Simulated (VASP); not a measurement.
# W2N3 (P6_3/mmc) in VASP: notebook

The runs below take W2N3 through single point, relaxation of cell and atoms, with PBEsol.

All numbers are computed with VASP 6.6.1; they aren't measurements. Logs are shortened: lines on timing, memory, paths and dates and some standing lists are left out, and cuts for length are marked.

## 1. The cell of the first run

The structure is hexagonal, space group P6_3/mmc (No. 194). Conventional cell: a = 2.883 Å, b = 2.883 Å, c = 15.973 Å, α = 90.00°, β = 90.00°, γ = 120.00°. W (site symmetry 3m) has 6 N at 2.00 to 2.21 Å within 2.6 Å. N (site symmetry 3m) has 3 W at 2.00 Å and 1 N at 2.56 Å within 2.6 Å. N (site symmetry -6m2) has 6 W at 2.21 Å and 8 N at 2.56 to 2.88 Å within 2.9 Å.

## 2. Single point, PBEsol

Input file INCAR:

```
SYSTEM = W2N3
ALGO     = Normal         ! electronic algorithm
EDIFF    = 1E-6           ! SCF threshold, eV
ENCUT    = 520            ! plane-wave cutoff, eV
GGA      = PS             ! functional
ISIF     = 2              ! what is computed and relaxed
ISMEAR   = 0              ! smearing method
LASPH    = .True.         ! aspherical terms in the spheres
LCHARG   = .True.         ! write CHGCAR
LELF     = .True.         ! ELF
LREAL    = .False.        ! projectors in reciprocal space
LVHAR    = .True.       
LWAVE    = .False.        ! write WAVECAR
NBANDS   = 54             ! bands
NELM     = 80             ! most SCF steps
PREC     = Accurate       ! precision mode
SIGMA    = 0.1            ! smearing width, eV
```

Input file KPOINTS:

```
k-points
0
Gamma
  6 6 2
  0 0 0
```

Input file POSCAR:

```
W2N3
1.0
    2.8834794793      0.0000000000      0.0000000000
   -1.4417397396      2.4971664804      0.0000000000
    0.0000000000      0.0000000000     15.9727117222
W N
4 6
Direct
    0.6666666667      0.3333333333      0.1588425091
    0.3333333333      0.6666666667      0.8411574909
    0.3333333333      0.6666666667      0.6588425091
    0.6666666667      0.3333333333      0.3411574909
    0.6666666667      0.3333333333      0.9105111396
    0.3333333333      0.6666666667      0.0894888604
    0.3333333333      0.6666666667      0.4105111396
    0.6666666667      0.3333333333      0.5894888604
    0.6666666667      0.3333333333      0.7500000000
    0.3333333333      0.6666666667      0.2500000000
```

Potentials or basis: VASP PAW PBE potentials, release 64 (W_sv, N).

Run with:

```console
$ cat potpaw_PBE.64/W_sv/POTCAR potpaw_PBE.64/N/POTCAR > POTCAR
$ mpirun -np 1 vasp_std > vasp.out
```

OUTCAR:

```text
SYSTEM = W2N3
   EDIFF = 1E-6
   ENCUT = 520
   GGA = PS
   ISIF = 2
   ISMEAR = 0
   LASPH = .True.
   LREAL = .False.
   NELM = 80
   PREC = Accurate

 ion  position               nearest neighbor table
   1  0.667  0.333  0.159-   6 2.00   6 2.00   6 2.00  10 2.21  10 2.21  10 2.21   4 2.91
   2  0.333  0.667  0.841-   5 2.00   5 2.00   5 2.00   9 2.21   9 2.21   9 2.21   3 2.91
   3  0.333  0.667  0.659-   8 2.00   8 2.00   8 2.00   9 2.21   9 2.21   9 2.21   2 2.91
   4  0.667  0.333  0.341-   7 2.00   7 2.00   7 2.00  10 2.21  10 2.21  10 2.21   1 2.91
   5  0.667  0.333  0.911-   2 2.00   2 2.00   2 2.00
   6  0.333  0.667  0.089-   1 2.00   1 2.00   1 2.00
   7  0.333  0.667  0.411-   4 2.00   4 2.00   4 2.00
   8  0.667  0.333  0.589-   3 2.00   3 2.00   3 2.00
   9  0.667  0.333  0.750-   2 2.21   3 2.21   2 2.21   3 2.21   2 2.21   3 2.21
  10  0.333  0.667  0.250-   1 2.21   4 2.21   1 2.21   4 2.21   1 2.21   4 2.21

  LATTYP: Found a hexagonal cell.
 ALAT       =     2.8834794793
 C/A-ratio  =     5.5393880334

  Lattice vectors:

 A1 = (   2.8834794793,   0.0000000000,   0.0000000000)
 A2 = (  -1.4417397396,   2.4971664804,   0.0000000000)
 A3 = (   0.0000000000,   0.0000000000,  15.9727117222)

Analysis of symmetry for initial positions (statically):
=====================================================================
 Subroutine PRICEL returns:
 Original cell was already a primitive cell.

 Routine SETGRP: Setting up the symmetry group for a
 hexagonal supercell.

 Subroutine GETGRP returns: Found 24 space group operations
 (whereof 12 operations were pure point group operations)
 out of a pool of 24 trial point group operations.

The static configuration has the point symmetry D_3d.
 The point group associated with its full space group is D_6h.

Analysis of symmetry for dynamics (positions and initial velocities):
=====================================================================
 Subroutine PRICEL returns:
 Original cell was already a primitive cell.

 Routine SETGRP: Setting up the symmetry group for a
 hexagonal supercell.

 Subroutine GETGRP returns: Found 24 space group operations
 (whereof 12 operations were pure point group operations)
 out of a pool of 24 trial point group operations.

The dynamic configuration has the point symmetry D_3d.
 The point group associated with its full space group is D_6h.

 Subroutine INISYM returns: Found 24 space group operations
 (whereof 12 operations are pure point group operations),
 and found     1 'primitive' translations

----------------------------------------------------------------------------------------

                                     Primitive cell

  volume of cell :     115.0120

  direct lattice vectors                    reciprocal lattice vectors
     2.883479479  0.000000000  0.000000000     0.346803231  0.200226939  0.000000000
    -1.441739740  2.497166480  0.000000000     0.000000000  0.400453878  0.000000000
     0.000000000  0.000000000 15.972711722     0.000000000  0.000000000  0.062606777

  length of vectors
     2.883479479  2.883479479 15.972711722     0.400453878  0.400453878  0.062606777

  position of ions in fractional coordinates (direct lattice)
     0.666666667  0.333333333  0.158842509
     0.333333333  0.666666667  0.841157491
     0.333333333  0.666666667  0.658842509
     0.666666667  0.333333333  0.341157491
     0.666666667  0.333333333  0.910511140
     0.333333333  0.666666667  0.089488860
     0.333333333  0.666666667  0.410511140
     0.666666667  0.333333333  0.589488860
     0.666666667  0.333333333  0.750000000
     0.333333333  0.666666667  0.250000000

  ion indices of the primitive-cell ions
   primitive index   ion index
                 1           1
                 2           2
                 3           3
                 4           4
                 5           5
                 6           6
                 7           7
                 8           8
                 9           9
                10          10

----------------------------------------------------------------------------------------

 KPOINTS: k-points

Automatic generation of k-mesh.
 Grid dimensions read from file:
 generate k-points for:    6    6    2

 Generating k-lattice:

  Cartesian coordinates                     Fractional coordinates (reciprocal lattice)
     0.057800539  0.033371156  0.000000000     0.166666667  0.000000000  0.000000000
     0.000000000  0.066742313  0.000000000     0.000000000  0.166666667  0.000000000
     0.000000000  0.000000000  0.031303388     0.000000000  0.000000000  0.500000000

  Length of vectors
     0.066742313  0.066742313  0.031303388

  Shift w.r.t. Gamma in fractional coordinates (k-lattice)
     0.000000000  0.000000000  0.000000000

 Subroutine IBZKPT returns following result:
 ===========================================

 Found     14 irreducible k-points:

 Following reciprocal coordinates:
[... 38 lines left out ...]
   NFREE  =      0    steps in history (QN), initial steepest desc. (CG)
   ISIF   =      2    stress and relaxation
   ISYM   =      2    0-nonsym 1-usesym 2-fastsym
   POTIM  = 0.5000    time-step for ionic-motion
   TEBEG  =    0.0;   TEEND  =   0.0 temperature during run
   PSTRESS=    0.0 pullay stress
   NELECT =      86.0000    total number of electrons
   NUPDOWN=      -1.0000    fix difference up-down
   EMIN   =  10.00;   EMAX   =-10.00  energy-range for DOS
   EFERMI =   0.00;   METHOD = LEGACY
   ISMEAR =     0;   SIGMA  =   0.10  broadening in eV -4-tet -1-fermi 0-gaus
   EFERMI_NEDOS =   21; number of points for ismear=-14 and -15
   IALGO  =     38    algorithm
   IMIX   =      4    mixing-type and parameters
     AMIX     =   0.40;   BMIX     =  1.00
     AMIX_MAG =   1.60;   BMIX_MAG =  1.00
  volume/ion in A,a.u.               =      11.50        77.61
  Fermi-wavevector in a.u.,A,eV,Ry     =   1.485913  2.807968 30.040803  2.207937
  Thomas-Fermi vector in A             =   2.599265
   LORBIT       =      0    0 simple, 1 ext, 2 COOP (PROOUT), +10 PAW based schemes
   GGA     = PS    functional components
   LHFCALC =     F    Hartree Fock is set to
   AEXX    =    0.0000 exact exchange contribution
   IVDW    =     0    specifies the selected vdW correction
   LEPSILON=     F    determine dielectric tensor
   LRPA    =     F    only Hartree local field effects (RPA)
 non-spin polarized calculation
 Gauss-broadening in eV      SIGMA  =   0.10
  energy-cutoff  :      520.00
  volume of cell :      115.01
 maximum number of plane-waves:      3156
 NGX is ok and might be reduce to    24
   NGX = 11   NGY = 11   NGZ = 59

 number of electron      85.9999983 magnetization

 Free energy of the ion-electron system (eV)
  ---------------------------------------------------
  ext. energy  EPLUGINS =         0.00000000
  ---------------------------------------------------
  free energy    TOTEN  =      -109.18764510 eV

  energy without entropy =     -109.18006746  energy(sigma->0) =     -109.18385628

 E-fermi :   7.6840     XC(G=0): -12.3154

 val. band max:        7.5739632000   @ k =   0.3333  -0.0000   0.5000
 cond. band min:       7.6927912437   @ k =   0.3333  -0.0000   0.0000
 fundamental gap:      0.1188280437
 Fermi energy:         7.6840225535

 k-point     1 :       0.0000    0.0000    0.0000
  band No.  band energies     occupation
      1     -67.2302      2.00000
      2     -67.2301      2.00000
      3     -67.2150      2.00000
      4     -67.2149      2.00000
      5     -31.7729      2.00000
      6     -31.7726      2.00000
[... 46 lines left out ...]
     53      10.9918      0.00000
     54      11.0776      0.00000

 k-point     2 :       0.1667    0.0000    0.0000
  band No.  band energies     occupation
      1     -67.2134      2.00000
      2     -67.2134      2.00000
      3     -67.1984      2.00000
      4     -67.1984      2.00000
      5     -31.7249      2.00000
      6     -31.7247      2.00000
[... 676 lines left out ...]
 k-point    14 :       0.3333    0.3333    0.5000
  band No.  band energies     occupation
      1     -67.1546      2.00000
      2     -67.1546      2.00000
      3     -67.1402      2.00000
      4     -67.1402      2.00000
      5     -31.7943      2.00000
      6     -31.7943      2.00000
[... 46 lines left out ...]
     53      13.2575      0.00000
     54      13.2575      0.00000

------------------------ aborting loop because EDIFF is reached ----------------------------------------

  FORCE on cell =-STRESS in cart. coord.  units (eV):
  Direction    XX          YY          ZZ          XY          YZ          ZX
  --------------------------------------------------------------------------------------
  -------------------------------------------------------------------------------------
  Total        1.1579375      1.1579375      1.2356165      0.0000000      0.0000000      0.0000000
  in kB       16.1306802     16.1306802     17.2127900      0.0000000      0.0000000      0.0000000
  external PRESSURE =      16.4913835 kB  Pullay stress =       0.0000000 kB

 VOLUME and BASIS-vectors are now :
 -----------------------------------------------------------------------------
  energy-cutoff  :      520.00
  volume of cell :      115.01
      direct lattice vectors                 reciprocal lattice vectors
     2.883479479  0.000000000  0.000000000     0.346803231  0.200226939  0.000000000
    -1.441739740  2.497166480  0.000000000     0.000000000  0.400453878  0.000000000
     0.000000000  0.000000000 15.972711722     0.000000000  0.000000000  0.062606777

 POSITION                                       TOTAL-FORCE (eV/Angst)
 -----------------------------------------------------------------------------------
      1.44174      0.83239      2.53715         0.000000      0.000000      0.061499
     -0.00000      1.66478     13.43557        -0.000000     -0.000000     -0.061499
     -0.00000      1.66478     10.52350         0.000000     -0.000000      0.061499
      1.44174      0.83239      5.44921        -0.000000      0.000000     -0.061499
      1.44174      0.83239     14.54333        -0.000000     -0.000000      0.163791
     -0.00000      1.66478      1.42938        -0.000000     -0.000000     -0.163791
     -0.00000      1.66478      6.55698         0.000000      0.000000      0.163791
      1.44174      0.83239      9.41574        -0.000000     -0.000000     -0.163791
      1.44174      0.83239     11.97953        -0.000000     -0.000000      0.000000
     -0.00000      1.66478      3.99318         0.000000      0.000000      0.000000
 -----------------------------------------------------------------------------------
    total drift:                               -0.000000      0.000000     -0.000000

  FREE ENERGIE OF THE ION-ELECTRON SYSTEM (eV)
  ---------------------------------------------------
  free  energy   TOTEN  =      -109.1876450976 eV

  energy  without entropy=     -109.1800674643  energy(sigma->0) =     -109.18385628
```

Run time: 69 s. Hardware: 1 thread of Intel Xeon Platinum 8488C (Sapphire Rapids), shared host; peak memory 0.27 GiB.

Results:

* Free energy: -109.1876 eV
* Pressure: 1.6 GPa
* Largest force: 0.164 eV/Å
* Band gap on the k mesh: zero (bands 43 and 44 overlap by 1.10 eV)

Forces in eV/Å, atoms in the order of the input:
```
W    0.000  0.000  0.061
W    0.000  0.000 -0.061
W    0.000  0.000  0.061
W    0.000  0.000 -0.061
N    0.000  0.000  0.164
N    0.000  0.000 -0.164
N    0.000  0.000  0.164
N    0.000  0.000 -0.164
N    0.000  0.000  0.000
N    0.000  0.000  0.000
```

Caveat: the k points lie up to 0.42 Å⁻¹ apart, too coarse for converged energies and pressures of a metal; the PAW data sets were made with another functional, which shifts forces and pressure a little; spin-orbit coupling is left out, which moves the levels of the heavy elements.

## 3. Relaxation of cell and atoms, PBEsol

This run uses another cell than the first one, of 11.69 Å³/atom.

Input file INCAR:

```
SYSTEM = W2N3
PREC = Accurate
ENCUT = 600
EDIFF = 1E-6
ISMEAR = 0
SIGMA = 0.1
LREAL = .FALSE.
LASPH = .TRUE.
NELM = 100
ALGO = Normal
ISIF = 3
LWAVE = .FALSE.
LCHARG = .FALSE.
GGA = PS
IBRION = 2
NSW = 100
EDIFFG = -0.05
```

Input file KPOINTS:

```
Automatic mesh
0
G
  6 6 2
  0 0 0
```

Input file POSCAR:

```
W2N3
1.0
    2.9193980729      0.0000000000      0.0000000000
   -1.4596990364      2.5282728948      0.0000000000
    0.0000000000      0.0000000000     15.8354010000
W N
4 6
Direct
    0.6666666700      0.3333333300      0.1571630000
    0.3333333300      0.6666666700      0.8428370000
    0.3333333300      0.6666666700      0.6571630000
    0.6666666700      0.3333333300      0.3428370000
    0.6666666700      0.3333333300      0.9135250000
    0.3333333300      0.6666666700      0.0864750000
    0.3333333300      0.6666666700      0.4135250000
    0.6666666700      0.3333333300      0.5864750000
    0.6666666700      0.3333333300      0.7500000000
    0.3333333300      0.6666666700      0.2500000000
```

Potentials or basis: VASP PAW PBE potentials, release 64 (W_sv, N).

Run with:

```console
$ cat potpaw_PBE.64/W_sv/POTCAR potpaw_PBE.64/N/POTCAR > POTCAR
$ mpirun -np 1 vasp_std > vasp.out
```

Wall time 6 min (1 thread of Intel Xeon Platinum 8488C (Sapphire Rapids), shared host); peak memory 0.31 GiB.

Results (log left out):

```yaml
Free_energy: -109.2058 eV
Relaxed_volume: 11.36 Å³/atom
Relaxed_cell: a = 2.887 Å, b = 2.887 Å, c = 15.738 Å, α = 90.00°, β = 90.00°, γ = 120.00°
Space_group_after_relaxing_to_0.1_Å: P6_3/mmc (No. 194)
Energy_gained_by_relaxing: 10.3 meV/atom
Ionic_steps: 7
Pressure_after_relaxing: 0.2 GPa
Largest_force_after_relaxing: 0.004 eV/Å
Band_gap_on_the_k_mesh: zero (bands 43 and 44 overlap by 1.08 eV)
```

Forces on the atoms (eV/Å):
```
W    0.000  0.000  0.000
W    0.000  0.000  0.000
W    0.000  0.000  0.000
W    0.000  0.000  0.000
N    0.000  0.000  0.004
N    0.000  0.000 -0.004
N    0.000  0.000  0.004
N    0.000  0.000 -0.004
N    0.000  0.000  0.000
N    0.000  0.000  0.000
```

Stress tensor (GPa, compression positive):
```
0.10 0.00 0.00
0.00 0.10 0.00
0.00 0.00 0.39
```

Step by step:
```
step  energy change (eV)  largest force (eV/Å)  pressure (GPa)  volume (Å³)
   1              0.0000                0.5651           -9.14       116.88
   2              0.7277                2.4213           30.87       105.96
   3             -0.0999                0.1992           -0.48       113.94
   4             -0.1000                0.2084           -0.23       113.85
   5             -0.1000                0.2160           -0.05       113.79
   6             -0.1019                0.1484            0.36       113.42
   7             -0.1035                0.0036            0.20       113.57
```

Final structure:
```xyz
10
Lattice="2.8866 0.0000 0.0000 -1.4433 2.4999 0.0000 0.0000 0.0000 15.7384" Properties=species:S:1:pos:R:3 pbc="T T T"
W     1.4433    0.8333    2.4773
W     0.0000    1.6666   13.2611
W     0.0000    1.6666   10.3465
W     1.4433    0.8333    5.3919
N     1.4433    0.8333   14.3734
N     0.0000    1.6666    1.3650
N     0.0000    1.6666    6.5042
N     1.4433    0.8333    9.2342
N     1.4433    0.8333   11.8038
N     0.0000    1.6666    3.9346
```

Levels at points of the mesh, in eV from the Fermi level:
```tsv
k point	band 41	band 42	band 43	band 44	band 45	band 46
(0.00, 0.00, 0.00)	0.34	0.39	0.39	0.41	0.41	1.47
(0.50, 0.00, 0.00)	-0.35	-0.27	0.20	0.54	3.00	3.01
(0.00, 0.00, 0.50)	0.40	0.40	0.40	0.40	0.81	0.81
(0.50, 0.00, 0.50)	-0.32	-0.32	0.38	0.38	3.01	3.01
```

Caveat: the k points lie up to 0.42 Å⁻¹ apart in the final cell, too coarse for converged energies and pressures of a metal; the PAW data sets were made with another functional, which shifts forces and pressure a little; spin-orbit coupling is left out, which moves the levels of the heavy elements.

## 4. Single point, PBEsol

This run uses another cell than the first one, of 11.45 Å³/atom.

Input file INCAR:

```
PREC     = Accurate       # precision mode
ENCUT    = 520            # plane-wave cutoff, eV
EDIFF    = 1E-6           # SCF threshold, eV
ISMEAR   = 0              # smearing method
SIGMA    = 0.15           # smearing width, eV
LREAL    = False          # projectors in reciprocal space
LASPH    = True           # aspherical terms in the spheres
NELM     = 100            # most SCF steps
ALGO     = Normal         # electronic algorithm
ISIF     = 2              # what is computed and relaxed
LWAVE    = False          # write WAVECAR
LCHARG   = True           # write CHGCAR
GGA      = PS             # functional
LELF     = True           # ELF
LVHAR    = True         
NBANDS   = 54             # bands
```

Input file KPOINTS:

```
Automatic mesh
0
Gamma
  15 15 3
```

Input file POSCAR:

```
W2N3
1.0
   -1.4423307378     -2.4981901192      0.0000000000
    1.4423307378     -2.4981901192      0.0000000000
    0.0000000000      0.0000000000     15.8943955927
W N
4 6
Direct
    0.3333333333      0.3333333333      0.1587098523
    0.6666666667      0.6666666667      0.8412901477
    0.6666666667      0.6666666667      0.6587098523
    0.3333333333      0.3333333333      0.3412901477
    0.3333333333      0.3333333333      0.9111815229
    0.6666666667      0.6666666667      0.0888184771
    0.6666666667      0.6666666667      0.4111815229
    0.3333333333      0.3333333333      0.5888184771
    0.3333333333      0.3333333333      0.7500000000
    0.6666666667      0.6666666667      0.2500000000
```

Run with:

```console
$ cat potpaw_PBE.64/W_sv/POTCAR potpaw_PBE.64/N/POTCAR > POTCAR
$ mpirun -np 1 vasp_std > vasp.out
```

Run time: 4.3 min. Hardware: 1 thread of Intel Xeon Platinum 8488C (Sapphire Rapids), shared host; peak memory 0.4 GiB.

It converged, with:

| Property | Result |
| --- | --- |
| Free energy | -109.1063 eV |
| Pressure | 1.7 GPa |
| Largest force | 0.159 eV/Å |
| Band gap on the k mesh | zero (bands 43 and 44 overlap by 1.66 eV) |

Forces on the atoms (eV/Å):
```
W    0.000  0.000  0.048
W    0.000  0.000 -0.048
W    0.000  0.000  0.048
W    0.000  0.000 -0.048
N    0.000  0.000  0.159
N    0.000  0.000 -0.159
N    0.000  0.000  0.159
N    0.000  0.000 -0.159
N    0.000  0.000  0.000
N    0.000  0.000  0.000
```

Levels at points of the mesh, in eV from the Fermi level:
```
           k point  band 40  band 41  band 42  band 43  band 44  band 45  band 46  band 47  band 48  band 49
(0.00, 0.00, 0.00)    -2.09     0.40     0.43     0.43     0.45     0.45     1.45     2.00     2.78     2.96
```

Caveat: the PAW data sets were made with another functional, which shifts forces and pressure a little; spin-orbit coupling is left out, which moves the levels of the heavy elements.

## 5. The runs side by side

```tsv
task	cell	k mesh	cutoff (eV)	smearing	gap on the mesh (eV)	pressure (GPa)	largest force (eV/Å)
single point	a = 2.883, b = 2.883, c = 15.973 Å, angles 90.0, 90.0, 120.0°, 10 atoms, atomic positions A	6 × 6 × 2	520	gaussian 0.1 eV	none	1.6	0.16
relaxation of cell and atoms	relaxed from a = 2.919, b = 2.919, c = 15.835 Å, angles 90.0, 90.0, 120.0°, 10 atoms, atomic positions B	6 × 6 × 2	600	gaussian 0.1 eV	none	0.2	-
single point	a = 2.885, b = 2.885, c = 15.894 Å, angles 90.0, 90.0, 60.0°, 10 atoms, atomic positions C	15 × 15 × 3	520	gaussian 0.15 eV	none	1.7	0.16
```

Alike in all rows: level PBEsol; potentials or basis VASP PAW PBE potentials, release 64 (W_sv, N); no spin polarisation.

Caveats: some runs use coarse meshes; the PAW data sets were made with another functional, which shifts forces and pressure a little; spin-orbit coupling is left out, which moves the levels of the heavy elements.

Total energies depend on the potentials used, so only differences within one code and one set of settings carry meaning.

The gap in the log of VASP goes by the Fermi energy; the results here count the filled bands.